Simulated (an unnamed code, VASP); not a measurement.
## Two plane-wave programs on SiC

```
Si C
1.0
     0.00000    2.16453    2.16453
     2.16453    0.00000    2.16453
     2.16453    2.16453    0.00000
Si C
1 1
Direct
  0.00000 0.00000 0.00000
  0.25000 0.25000 0.25000
```

Alike in both runs: functional LDA; k mesh 10 × 10 × 10; occupations gaussian, width 0.02 eV; no spin polarisation.

The unnamed code relaxed the structure, and its values are those at the end. VASP's run is a single point on that final structure, the one shown.

```csv
,VASP,unnamed code
version,VASP 6.6.1,unnamed code
potentials or method,"VASP PAW LDA potentials, release 64 (Si, C), cutoff 600 eV","scalar-relativistic, plane waves, PAW"
valence electrons in the cell,8,8
```

```csv
,VASP,unnamed code,unnamed code less VASP
gap on the k mesh at the Fermi level (eV),1.29,1.30,+0.013
least direct gap on the mesh (eV),4.52,4.54,+0.017
pressure (GPa),0.2,0.0,-0.25
```

LDA's correlation is that of Perdew and Zunger in VASP and of Perdew and Wang (1992) in the unnamed code.

Run times:

|  | unnamed code | VASP |
| --- | --- | --- |
| wall time | 1.7 s | not given |
| run on | 4 threads | 1 core |
| processor | Intel Xeon Platinum 8488C (Sapphire Rapids) | Intel Xeon Platinum 8488C (Sapphire Rapids) |
| launch command | `dft run input.yaml --threads 4 --pin off --max-ram 10240MiB --backend cpu --events-out ev --progress --plain --runs-dir out` | `mpirun -np 1 vasp_std > vasp.out` |

Each run was timed once on a shared host, so it is rough. The unnamed code's time covers its whole relaxation, of 7 steps. The unnamed code was a development build.
